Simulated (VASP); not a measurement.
# AgBr (Fm-3m) in VASP: dielectric tensor with PBE+D3(BJ)

Aim: the dielectric tensor of AgBr with PBE+D3(BJ).

Everything below comes from runs of VASP 6.6.1. Logs are shortened: lines on timing, memory, paths and dates and some standing lists are left out, and cuts for length are marked.

### 1 The cell of the first run

Symmetry: Fm-3m, No. 225, cubic system. The conventional cell has a = 5.740 Å, b = 5.740 Å, c = 5.740 Å, α = 90.00°, β = 90.00°, γ = 90.00°. Within 3.8 Å of Ag (site symmetry m-3m) lie 6 Br at 2.87 Å. Within 3.8 Å of Br (site symmetry m-3m) lie 6 Ag at 2.87 Å.

### 2 Dielectric tensor, PBE+D3(BJ)

The input, INCAR:

```
SYSTEM = AgBr
  ALGO = Normal
  EDIFF = 1E-8
  ENCUT = 400
  GGA = PE
  GGA_COMPAT = .FALSE.
  ISIF = 2
  ISMEAR = 0
  IVDW = 12
  LASPH = .TRUE.
  LCHARG = .FALSE.
  LEPSILON = .TRUE.
  LREAL = .FALSE.
  LWAVE = .FALSE.
  NELM = 120
  PREC = Accurate
  SIGMA = 0.01
```

The input, KPOINTS:

```
k-points
0
G
  8 8 8
  0 0 0
```

The input, POSCAR:

```
AgBr
1.0
    0.0000000000      2.8701500000      2.8701500000
    2.8701500000      0.0000000000      2.8701500000
    2.8701500000      2.8701500000      0.0000000000
Ag Br
1 1
Direct
    0.0000000000      0.0000000000      0.0000000000
    0.5000000000      0.5000000000      0.5000000000
```

Potentials or basis: VASP PAW PBE potentials, release 64 (Ag, Br).

Run with:

```bash
cat potpaw_PBE.64/Ag/POTCAR potpaw_PBE.64/Br/POTCAR > POTCAR
mpirun -np 1 vasp_std > vasp.out
```

OUTCAR:

```text
SYSTEM = AgBr
   EDIFF = 1E-8
   ENCUT = 400
   GGA = PE
   ISIF = 2
   ISMEAR = 0
   IVDW = 12
   LASPH = .TRUE.
   LEPSILON = .TRUE.
   LREAL = .FALSE.
   NELM = 120
   PREC = Accurate
 IVDW          = 12

 ion  position               nearest neighbor table
   1  0.000  0.000  0.000-   2 2.87   2 2.87   2 2.87   2 2.87   2 2.87   2 2.87
   2  0.500  0.500  0.500-   1 2.87   1 2.87   1 2.87   1 2.87   1 2.87   1 2.87

  LATTYP: Found a face centered cubic cell.
 ALAT       =     5.7403000000

  Lattice vectors:

 A1 = (   0.0000000000,   2.8701500000,   2.8701500000)
 A2 = (   2.8701500000,   0.0000000000,   2.8701500000)
 A3 = (   2.8701500000,   2.8701500000,   0.0000000000)

Analysis of symmetry for initial positions (statically):
=====================================================================
 Subroutine PRICEL returns:
 Original cell was already a primitive cell.

 Routine SETGRP: Setting up the symmetry group for a
 face centered cubic supercell.

 Subroutine GETGRP returns: Found 48 space group operations
 (whereof 48 operations were pure point group operations)
 out of a pool of 48 trial point group operations.

The static configuration has the point symmetry O_h .

Analysis of symmetry for dynamics (positions and initial velocities):
=====================================================================
 Subroutine PRICEL returns:
 Original cell was already a primitive cell.

 Routine SETGRP: Setting up the symmetry group for a
 face centered cubic supercell.

 Subroutine GETGRP returns: Found 48 space group operations
 (whereof 48 operations were pure point group operations)
 out of a pool of 48 trial point group operations.

The dynamic configuration has the point symmetry O_h .

 Subroutine INISYM returns: Found 48 space group operations
 (whereof 48 operations are pure point group operations),
 and found     1 'primitive' translations

----------------------------------------------------------------------------------------

                                     Primitive cell

  volume of cell :      47.2872

  direct lattice vectors                    reciprocal lattice vectors
     0.000000000  2.870150000  2.870150000    -0.174206923  0.174206923  0.174206923
     2.870150000  0.000000000  2.870150000     0.174206923 -0.174206923  0.174206923
     2.870150000  2.870150000  0.000000000     0.174206923  0.174206923 -0.174206923

  length of vectors
     4.059005056  4.059005056  4.059005056     0.301735242  0.301735242  0.301735242

  position of ions in fractional coordinates (direct lattice)
     0.000000000  0.000000000  0.000000000
     0.500000000  0.500000000  0.500000000

  ion indices of the primitive-cell ions
   primitive index   ion index
                 1           1
                 2           2

----------------------------------------------------------------------------------------

 KPOINTS: k-points

Automatic generation of k-mesh.
 Grid dimensions read from file:
 generate k-points for:    8    8    8

 Generating k-lattice:

  Cartesian coordinates                     Fractional coordinates (reciprocal lattice)
    -0.021775865  0.021775865  0.021775865     0.125000000  0.000000000  0.000000000
     0.021775865 -0.021775865  0.021775865     0.000000000  0.125000000  0.000000000
     0.021775865  0.021775865 -0.021775865     0.000000000  0.000000000  0.125000000

  Length of vectors
     0.037716905  0.037716905  0.037716905

  Shift w.r.t. Gamma in fractional coordinates (k-lattice)
     0.000000000  0.000000000  0.000000000

 Subroutine IBZKPT returns following result:
 ===========================================

 Found     29 irreducible k-points:

 Following reciprocal coordinates:
            Coordinates               Weight
  0.000000  0.000000  0.000000      1.000000
  0.125000  0.000000  0.000000      8.000000
  0.250000  0.000000  0.000000      8.000000
  0.375000  0.000000  0.000000      8.000000
  0.500000  0.000000  0.000000      4.000000
[... 71 lines left out ...]
  energy-cutoff  :      400.00
  volume of cell :       47.29
 maximum number of plane-waves:       881
 NGX is ok and might be reduce to    28
   NGX = 13   NGY = 13   NGZ = 13

--------------------------------------- Ionic step        1  -------------------------------------------

 number of electron      17.9999998 magnetization

 E-fermi :   3.7341     XC(G=0):  -9.8607

 val. band max:        3.6217477949   @ k =   0.5000   0.0000   0.0000
 cond. band min:       4.2924603674   @ k =   0.0000   0.0000   0.0000
 fundamental gap:      0.6707125726
 Fermi energy:         3.7341031059

 k-point     1 :       0.0000    0.0000    0.0000
  band No.  band energies     occupation
      1     -11.4614      2.00000
      2       0.8241      2.00000
      3       0.8241      2.00000
      4       0.8241      2.00000
      5       0.8242      2.00000
      6       0.8242      2.00000
      7       1.6868      2.00000
      8       1.6868      2.00000
      9       1.6868      2.00000
     10       4.2925      0.00000
     11      13.5341      0.00000
     12      13.5341      0.00000
     13      13.5341      0.00000
[... 354 lines left out ...]
  band No.  band energies     occupation
      1     -10.9821      2.00000
      2      -1.2212      2.00000
      3      -0.4657      2.00000
      4      -0.4352      2.00000
      5       1.0825      2.00000
      6       1.1382      2.00000
      7       1.4217      2.00000
      8       2.4217      2.00000
      9       3.0092      2.00000
     10       8.1178      0.00000
     11       8.8655      0.00000
     12      11.4486      0.00000
     13      11.5416      0.00000

 [... further k-points ...]

  FORCE on cell =-STRESS in cart. coord.  units (eV):
  Direction    XX          YY          ZZ          XY          YZ          ZX
  --------------------------------------------------------------------------------------
  -------------------------------------------------------------------------------------
  Total      -0.14121    -0.14121    -0.14121    -0.00000    -0.00000     0.00000
  in kB      -4.78438    -4.78438    -4.78438    -0.00000    -0.00000     0.00000
  external pressure =       -4.78 kB  Pullay stress =        0.00 kB

 VOLUME and BASIS-vectors are now :
 -----------------------------------------------------------------------------
  energy-cutoff  :      400.00
  volume of cell :       47.29
      direct lattice vectors                 reciprocal lattice vectors
     0.000000000  2.870150000  2.870150000    -0.174206923  0.174206923  0.174206923
     2.870150000  0.000000000  2.870150000     0.174206923 -0.174206923  0.174206923
     2.870150000  2.870150000  0.000000000     0.174206923  0.174206923 -0.174206923

 POSITION                                       TOTAL-FORCE (eV/Angst)
 -----------------------------------------------------------------------------------
      0.00000      0.00000      0.00000         0.000000      0.000000     -0.000000
      2.87015      2.87015      2.87015        -0.000000     -0.000000      0.000000
 -----------------------------------------------------------------------------------
    total drift:                                0.000000      0.000000      0.000000

  FREE ENERGIE OF THE ION-ELECTRON SYSTEM (eV)
  ---------------------------------------------------
  free  energy   TOTEN  =        -5.7136704840 eV

  energy  without entropy=       -5.7136704840  energy(sigma->0) =       -5.71367048

 HEAD OF MICROSCOPIC STATIC DIELECTRIC TENSOR (INDEPENDENT PARTICLE, excluding Hartree and local field effects)
 ------------------------------------------------------
           6.365105     0.000000     0.000000
           0.000000     6.365105     0.000000
           0.000000     0.000000     6.365105
 ------------------------------------------------------

 Free energy of the ion-electron system (eV)
  ---------------------------------------------------
  ---------------------------------------------------
  free energy    TOTEN  =        -0.70871466 eV

  energy without entropy =       -0.70871466

------------------------ aborting loop because EDIFF is reached ----------------------------------------

 Edisp (eV)   -0.73108

 E8    (eV) :    -0.3083
[... 7 lines left out ...]
 E8    (eV) :    -0.3083

--------------------------------------- Ionic step        3  -------------------------------------------

 Free energy of the ion-electron system (eV)
  ---------------------------------------------------
  ---------------------------------------------------
  free energy    TOTEN  =        -0.70871423 eV

  energy without entropy =       -0.70871423

------------------------ aborting loop because EDIFF is reached ----------------------------------------

 Edisp (eV)   -0.73108

 E8    (eV) :    -0.3083

 PIEZOELECTRIC TENSOR FIELD DIRECTION 3  (e Angst)
 -----------------------------------------------------------------------------
    -0.00000  0.00000  0.00000           (  0.00001  0.00000  0.00000)
     0.00000 -0.00000 -0.00000           (  0.00000  0.00001 -0.00000)
     0.00000 -0.00000 -0.00250           (  0.00000 -0.00000  0.00004)

 PIEZOELECTRIC TENSOR FIELD DIRECTION 3  (C/m^2)
 -----------------------------------------------------------------------------
    -0.00000  0.00000  0.00000
     0.00000 -0.00000 -0.00000
     0.00000 -0.00000 -0.00085

 MACROSCOPIC STATIC DIELECTRIC TENSOR (including local field effects in DFT)
 ------------------------------------------------------
           6.105158    -0.000000     0.000000
          -0.000000     6.105158     0.000000
          -0.000000    -0.000000     6.105158
 ------------------------------------------------------

 PIEZOELECTRIC TENSOR (including local field effects)  for field in x, y, z        (e  Angst)
          XX          YY          ZZ          XY          YZ          ZX
  --------------------------------------------------------------------------------
  x     0.00000     0.00000     0.00000     0.00000     0.00000     0.00000
  y     0.00000     0.00000     0.00000     0.00000     0.00000     0.00000
  z     0.00000     0.00000     0.00000     0.00000     0.00000     0.00000

 PIEZOELECTRIC TENSOR (including local field effects)  for field in x, y, z        (C/m^2)
          XX          YY          ZZ          XY          YZ          ZX
  --------------------------------------------------------------------------------
  x     0.00000     0.00000     0.00000     0.00000     0.00000     0.00000
  y     0.00000     0.00000     0.00000     0.00000     0.00000     0.00000
  z     0.00000     0.00000     0.00000     0.00000     0.00000     0.00000

 BORN EFFECTIVE CHARGES (including local field effects) (in |e|, cummulative output)
 ---------------------------------------------------------------------------------
 ion    1
    1     1.51524     0.00000     0.00000
    2     0.00000     1.51524     0.00000
    3     0.00000     0.00000     1.51524
 ion    2
    1    -1.51524     0.00000     0.00000
    2     0.00000    -1.51524     0.00000
    3     0.00000     0.00000    -1.51524
```

It took 3.9 min on 1 thread of Intel Xeon 8259CL, shared host; peak memory 0.23 GiB.

What came out:

- Band gap on the k mesh: 0.67 eV (least direct gap 2.61 eV)
- Electronic dielectric tensor (diagonal): 6.11
- Born charges (mean of the diagonal): Ag +1.52; Br -1.52 e
- Dispersion energy per atom: -0.366 eV

Electronic dielectric tensor:
```
6.11 0.00 0.00
0.00 6.11 0.00
0.00 0.00 6.11
```

Born effective charge tensors (e):
atom 1, Ag
```
1.52 0.00 0.00
0.00 1.52 0.00
0.00 0.00 1.52
```
atom 2, Br
```
-1.52  0.00  0.00
 0.00 -1.52  0.00
 0.00  0.00 -1.52
```

Caveat: the gap is small at this level, which inflates the dielectric constant. A k mesh can miss the band edges.
